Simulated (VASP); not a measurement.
# TeMoS in VASP: notebook

TeMoS is run at these levels: PBEsol, PBE, r2SCAN; tasks: single point.

Everything below comes from runs of VASP 6.6.1. Logs are shortened: lines on timing, memory, paths and dates and some standing lists are left out, and cuts for length are marked.

## (1) The cell of the first run

The cell holds a slab with vacuum, 3 atoms: a = 3.368 Å, b = 3.368 Å, c = 31.053 Å, α = 90.00°, β = 90.00°, γ = 120.00°.

## (2) Single point, PBEsol

File INCAR:

```
ALGO     = Normal         # electronic algorithm
DIPOL    = 0.5 0.5 0.290
EDIFF    = 1E-6           # SCF threshold, eV
ENCUT    = 400            # plane-wave cutoff, eV
GGA      = PS             # functional
GGA_COMPAT= False        
IDIPOL   = 3            
ISIF     = 2              # what is computed and relaxed
ISMEAR   = 0              # smearing method
LASPH    = True           # aspherical terms in the spheres
LCHARG   = False          # write CHGCAR
LDIPOL   = True         
LREAL    = False          # projectors in reciprocal space
LWAVE    = False          # write WAVECAR
NBANDS   = 20             # bands
NELM     = 120            # most SCF steps
NELMDL   = -8           
PREC     = Accurate       # precision mode
SIGMA    = 0.01           # smearing width, eV
```

File KPOINTS:

```
k-points
0
Gamma
  6 6 1
```

File POSCAR:

```
TeMoS
1.0
    3.3675646168      0.0000000000      0.0000000000
   -1.6837823084      2.9163965071      0.0000000000
    0.0000000000      0.0000000000     31.0533502432
Mo S Te
1 1 1
Direct
    0.3333333333      0.6666666667      0.2943250403
    0.6666666667      0.3333333333      0.3414879656
    0.6666666667      0.3333333333      0.2336583970
```

Potentials or basis: VASP PAW PBE potentials, release 64 (Mo_sv, S, Te).

Run with:

```sh
cat potpaw_PBE.64/Mo_sv/POTCAR potpaw_PBE.64/S/POTCAR potpaw_PBE.64/Te/POTCAR > POTCAR
mpirun -np 1 vasp_std > vasp.out
```

OUTCAR:

```text
EDIFF = 1E-6
   ENCUT = 400
   GGA = PS
   ISIF = 2
   ISMEAR = 0
   LASPH = True
   LREAL = False
   NELM = 120
   NELMDL = -8
   PREC = Accurate

 ion  position               nearest neighbor table
   1  0.333  0.667  0.294-   2 2.43   2 2.43   2 2.43   3 2.71   3 2.71   3 2.71
   2  0.667  0.333  0.341-   1 2.43   1 2.43   1 2.43
   3  0.667  0.333  0.234-   1 2.71   1 2.71   1 2.71

  LATTYP: Found a hexagonal cell.
 ALAT       =     3.3675646168
 C/A-ratio  =     9.2213079114

  Lattice vectors:

 A1 = (   3.3675646168,   0.0000000000,   0.0000000000)
 A2 = (  -1.6837823084,   2.9163965071,   0.0000000000)
 A3 = (   0.0000000000,   0.0000000000,  31.0533502432)

Analysis of symmetry for initial positions (statically):
=====================================================================
 Subroutine PRICEL returns:
 Original cell was already a primitive cell.

 Routine SETGRP: Setting up the symmetry group for a
 hexagonal supercell.

 Subroutine GETGRP returns: Found  6 space group operations
 (whereof  6 operations were pure point group operations)
 out of a pool of 24 trial point group operations.

The static configuration has the point symmetry C_3v.

Analysis of symmetry for dynamics (positions and initial velocities):
=====================================================================
 Subroutine PRICEL returns:
 Original cell was already a primitive cell.

 Routine SETGRP: Setting up the symmetry group for a
 hexagonal supercell.

 Subroutine GETGRP returns: Found  6 space group operations
 (whereof  6 operations were pure point group operations)
 out of a pool of 24 trial point group operations.

The dynamic configuration has the point symmetry C_3v.

 Subroutine INISYM returns: Found  6 space group operations
 (whereof  6 operations are pure point group operations),
 and found     1 'primitive' translations

----------------------------------------------------------------------------------------

                                     Primitive cell

  volume of cell :     304.9797

  direct lattice vectors                    reciprocal lattice vectors
     3.367564617  0.000000000  0.000000000     0.296950501  0.171444452  0.000000000
    -1.683782308  2.916396507  0.000000000     0.000000000  0.342888903  0.000000000
     0.000000000  0.000000000 31.053350243     0.000000000  0.000000000  0.032202645

  length of vectors
     3.367564617  3.367564617 31.053350243     0.342888903  0.342888903  0.032202645
[... 69 lines left out ...]
   IBRION =     -1    ionic relax: 0-MD 1-quasi-New 2-CG
   NFREE  =      0    steps in history (QN), initial steepest desc. (CG)
   ISIF   =      2    stress and relaxation
   ISYM   =      2    0-nonsym 1-usesym 2-fastsym
   POTIM  = 0.5000    time-step for ionic-motion
   TEBEG  =    0.0;   TEEND  =   0.0 temperature during run
   PSTRESS=    0.0 pullay stress
   NELECT =      26.0000    total number of electrons
   NUPDOWN=      -1.0000    fix difference up-down
   EMIN   =  10.00;   EMAX   =-10.00  energy-range for DOS
   EFERMI =   0.00;   METHOD = LEGACY
   ISMEAR =     0;   SIGMA  =   0.01  broadening in eV -4-tet -1-fermi 0-gaus
   EFERMI_NEDOS =   21; number of points for ismear=-14 and -15
   IALGO  =     38    algorithm
   IMIX   =      4    mixing-type and parameters
     AMIX     =   0.40;   BMIX     =  1.00
     AMIX_MAG =   1.60;   BMIX_MAG =  1.00
  volume/ion in A,a.u.               =     101.66       686.03
  Fermi-wavevector in a.u.,A,eV,Ry     =   0.720514  1.361574  7.063330  0.519140
  Thomas-Fermi vector in A             =   1.809985
   LORBIT       =      0    0 simple, 1 ext, 2 COOP (PROOUT), +10 PAW based schemes
   GGA     = PS    functional components
   LHFCALC =     F    Hartree Fock is set to
   AEXX    =    0.0000 exact exchange contribution
   IVDW    =     0    specifies the selected vdW correction
   LEPSILON=     F    determine dielectric tensor
   LRPA    =     F    only Hartree local field effects (RPA)
 non-spin polarized calculation
 Gauss-broadening in eV      SIGMA  =   0.01
  energy-cutoff  :      400.00
  volume of cell :      304.98
 maximum number of plane-waves:      5669
 NGX is ok and might be reduce to    24
   NGX = 11   NGY = 11   NGZ =101

 number of electron      25.9999998 magnetization

 dipolmoment           0.000000      0.000000      0.074467 electrons x Angstroem

 Free energy of the ion-electron system (eV)
  ---------------------------------------------------
  ext. energy  EPLUGINS =         0.00000000
  ---------------------------------------------------
  free energy    TOTEN  =       -21.29861914 eV

  energy without entropy =      -21.29861914  energy(sigma->0) =      -21.29861914

 E-fermi :  -2.3437     XC(G=0):  -2.6073

 val. band max:       -2.4563459287   @ k =   0.0000   0.0000   0.0000
 cond. band min:      -1.4996334715   @ k =   0.3333   0.3333   0.0000
 fundamental gap:      0.9567124572
 Fermi energy:        -2.3436700227

 k-point     1 :       0.0000    0.0000    0.0000
  band No.  band energies     occupation
      1     -63.4029      2.00000
      2     -37.5917      2.00000
      3     -37.4310      2.00000
      4     -37.4310      2.00000
      5     -16.1601      2.00000
      6     -15.0541      2.00000
[... 150 lines left out ...]
     19       3.4336      0.00000
     20       6.3127      0.00000

------------------------ aborting loop because EDIFF is reached ----------------------------------------

 vacuum level on the upper side and lower side of the slab       (xc-potential included)         0.666        -0.680

  FORCE on cell =-STRESS in cart. coord.  units (eV):
  Direction    XX          YY          ZZ          XY          YZ          ZX
  --------------------------------------------------------------------------------------
  -------------------------------------------------------------------------------------
  Total       -1.5563551     -1.5563551     -0.6107878      0.0000000     -0.0000000     -0.0000000
  in kB       -8.1761400     -8.1761400     -3.2087064      0.0000000     -0.0000000     -0.0000000
  external PRESSURE =      -6.5203288 kB  Pullay stress =       0.0000000 kB

 VOLUME and BASIS-vectors are now :
 -----------------------------------------------------------------------------
  energy-cutoff  :      400.00
  volume of cell :      304.98
      direct lattice vectors                 reciprocal lattice vectors
     3.367564617  0.000000000  0.000000000     0.296950501  0.171444452  0.000000000
    -1.683782308  2.916396507  0.000000000     0.000000000  0.342888903  0.000000000
     0.000000000  0.000000000 31.053350243     0.000000000  0.000000000  0.032202645

 POSITION                                       TOTAL-FORCE (eV/Angst)
 -----------------------------------------------------------------------------------
     -0.00000      1.94426      9.13978         0.000000     -0.000000      0.104284
      1.68378      0.97213     10.60435         0.000000      0.000000     -0.209891
      1.68378      0.97213      7.25588        -0.000000      0.000000      0.105607
 -----------------------------------------------------------------------------------
    total drift:                                0.000000     -0.000000     -0.000099

  FREE ENERGIE OF THE ION-ELECTRON SYSTEM (eV)
  ---------------------------------------------------
  free  energy   TOTEN  =       -21.2986191402 eV

  energy  without entropy=      -21.2986191402  energy(sigma->0) =      -21.29861914

 vacuum level on the upper side and lower side of the slab         3.381         2.009
```

It used 82 s of CPU time on 1 thread of Intel(R) Xeon(R) Processor (Emerald Rapids) (shared host).

What came out:

```
Free energy            : -21.2986 eV
Largest force          : 0.210 eV/Å
Band gap on the k mesh : 0.96 eV (least direct gap 1.39 eV)
```

Forces in eV/Å, atoms in the order of the input:
```
Mo   0.000  0.000  0.104
S    0.000  0.000 -0.210
Te   0.000  0.000  0.106
```

Caveat: the PAW data sets were made with another functional, which shifts forces and pressure a little; spin-orbit coupling is left out, which moves the levels of the heavy elements.

## (3) Single point, PBE

File INCAR:

```
  PREC = Accurate
  ENCUT = 400
  EDIFF = 1E-6
  ISMEAR = 0
  SIGMA = 0.01
  LREAL = F
  LASPH = T
  NELM = 120
  ALGO = Normal
  ISIF = 2
  LWAVE = F
  LCHARG = F
  LDIPOL = T
  IDIPOL = 3
  DIPOL = 0.5 0.5 0.290
  GGA = PE
  NBANDS = 20
  GGA_COMPAT = F
  NELMDL = -8
```

File KPOINTS:

```
regular mesh
0
Gamma
  6 6 1
```

POSCAR is that of step 2.

Potentials or basis: VASP PAW PBE potentials, release 64 (Mo_sv, S, Te).

Run with:

```sh
cat potpaw_PBE.64/Mo_sv/POTCAR potpaw_PBE.64/S/POTCAR potpaw_PBE.64/Te/POTCAR > POTCAR
mpirun -np 1 vasp_std > vasp.out
```

Wall time 60 s (1 thread of Intel Xeon (Emerald Rapids), shared host); peak memory 0.35 GiB.

The run converged. Its results:

```yaml
Free_energy: -19.7293 eV
Largest_force: 0.271 eV/Å
Band_gap_on_the_k_mesh: 0.97 eV (least direct gap 1.38 eV)
```

Forces in eV/Å, atoms in the order of the input:
```
Mo   0.000  0.000  0.135
S    0.000  0.000  0.136
Te   0.000  0.000 -0.271
```

Levels at points of the mesh, in eV from the valence-band top:
```csv
k point,band 10,band 11,band 12,band 13,band 14,band 15,band 16,band 17
"(0.00, 0.00, 0.00)",-2.49,-1.12,-1.12,0.00,2.43,2.43,3.51,3.51
"(0.50, 0.00, 0.00)",-3.15,-2.05,-0.82,-0.76,1.51,1.70,3.06,3.70
```

Caveat: spin-orbit coupling is left out, which moves the levels of the heavy elements.

## (4) Single point, PBE, non-collinear spin, zero start, spin-orbit coupling

File INCAR:

```
SYSTEM = TeMoS
ALGO = Normal
DIPOL = 0.5 0.5 0.290
EDIFF = 1E-6
ENCUT = 400
GGA = PE
GGA_COMPAT = .FALSE.
IDIPOL = 3
ISIF = 2
ISMEAR = -1
LASPH = .TRUE.
LCHARG = .FALSE.
LDIPOL = .TRUE.
LMAXMIX = 4
LORBIT = 11
LORBMOM = .TRUE.
LREAL = .FALSE.
LSORBIT = .TRUE.
LWAVE = .FALSE.
MAGMOM = 0 0 0 0 0 0 0 0 0
NBANDS = 39
NELM = 200
NELMDL = -8
PREC = Accurate
SIGMA = 0.02
```

File KPOINTS:

```
k-points
0
G
  6 6 1
  0 0 0
```

POSCAR is that of step 3.

Run with:

```sh
cat potpaw_PBE.64/Mo_sv/POTCAR potpaw_PBE.64/S/POTCAR potpaw_PBE.64/Te/POTCAR > POTCAR
mpirun -np 1 vasp_ncl > vasp.out
```

Wall time 14 min (1 thread of Intel Xeon 8481C, shared host); peak memory 0.89 GiB.

Results (log left out):

```
Free energy                                           : -19.9263 eV
Largest force                                         : 0.289 eV/Å
Net moment                                            : 0.00 μB per cell
Valence electrons inside the program's atomic spheres : Mo 12.39; S 3.68; Te 3.45
```

Forces in eV/Å, atoms in the order of the input:
```
Mo   0.000  0.000  0.153
S    0.000  0.000  0.136
Te   0.000  0.000 -0.289
```

Moments on the atoms (μB; x, y, z):
```
Mo  0.00 0.00 0.00
S   0.00 0.00 0.00
Te  0.00 0.00 0.00
```

## (5) Single point, r2SCAN

POSCAR is that of step 4.

File INCAR.step1:

```
PREC = Accurate
ENCUT = 440
ISMEAR = 0
SIGMA = 0.01
LREAL = False
LASPH = True
NELM = 120
LDIPOL = True
IDIPOL = 3
DIPOL = 0.5 0.5 0.290
NBANDS = 20
GGA = PE
ALGO = Normal
EDIFF = 1E-5
LWAVE = True
LCHARG = False
GGA_COMPAT = False
NELMDL = -8
```

File INCAR.step2:

```
PREC = Accurate
ENCUT = 440
EDIFF = 1E-6
ISMEAR = 0
SIGMA = 0.01
LREAL = False
LASPH = True
NELM = 120
ALGO = Normal
ISIF = 2
LWAVE = False
LCHARG = False
LDIPOL = True
IDIPOL = 3
DIPOL = 0.5 0.5 0.290
METAGGA = R2SCAN
LMIXTAU = True
NBANDS = 20
ISTART = 1
GGA_COMPAT = False
```

File KPOINTS:

```
regular mesh
0
Gamma
  6 6 1
```

Run with:

```sh
cat potpaw_PBE.64/Mo_sv/POTCAR potpaw_PBE.64/S/POTCAR potpaw_PBE.64/Te/POTCAR > POTCAR
cp INCAR.step1 INCAR
mpirun -np 1 vasp_std > vasp.out
cp INCAR.step2 INCAR
mpirun -np 1 vasp_std > vasp.out
```

Run time: 5.4 min. Hardware: 1 thread of Intel Xeon 8481C, shared host; peak memory 0.41 GiB.

The run converged. Its results:

| Property | Result |
| --- | --- |
| Free energy | -61.1537 eV |
| Largest force | 0.026 eV/Å |
| Band gap on the k mesh | 1.04 eV (least direct gap 1.47 eV) |

Forces on the atoms (eV/Å):
```
Mo   0.000  0.000  0.023
S    0.000  0.000  0.003
Te   0.000  0.000 -0.026
```

Levels at points of the mesh, in eV from the valence-band top:
```
           k point  band 10  band 11  band 12  band 13  band 14  band 15  band 16  band 17
(0.00, 0.00, 0.00)    -2.66    -1.21    -1.21     0.00     2.56     2.56     3.65     3.65
(0.50, 0.00, 0.00)    -3.36    -2.22    -0.89    -0.87     1.60     1.80     3.29     3.87
```

Caveat: the PAW data sets were made with another functional, which shifts forces and pressure a little; spin-orbit coupling is left out, which moves the levels of the heavy elements.

## (6) The runs side by side

```csv
level,spin,cutoff (eV),smearing,gap on the mesh (eV),largest force (eV/Å)
PBEsol,off,400,gaussian 0.01 eV,0.96,0.21
PBE,off,400,gaussian 0.01 eV,0.97,0.27
PBE,"non-collinear, zero start, SOC",400,fermi-dirac 0.02 eV,-,0.29
r2SCAN,off,440,gaussian 0.01 eV,1.04,0.03
```

Alike in all rows: task single point; potentials or basis VASP PAW PBE potentials, release 64 (Mo_sv, S, Te); cell as given; k mesh 6 × 6 × 1.

On the cell as given the gap runs from 0.96 eV (PBEsol) to 1.04 eV (r2SCAN).

Caveats: spin-orbit coupling is left out, which moves the levels of the heavy elements (at least some runs); the PAW data sets were made with another functional, which shifts forces and pressure a little (at least some runs).

Total energies depend on the potentials used, so only differences within one code and one set of settings carry meaning.
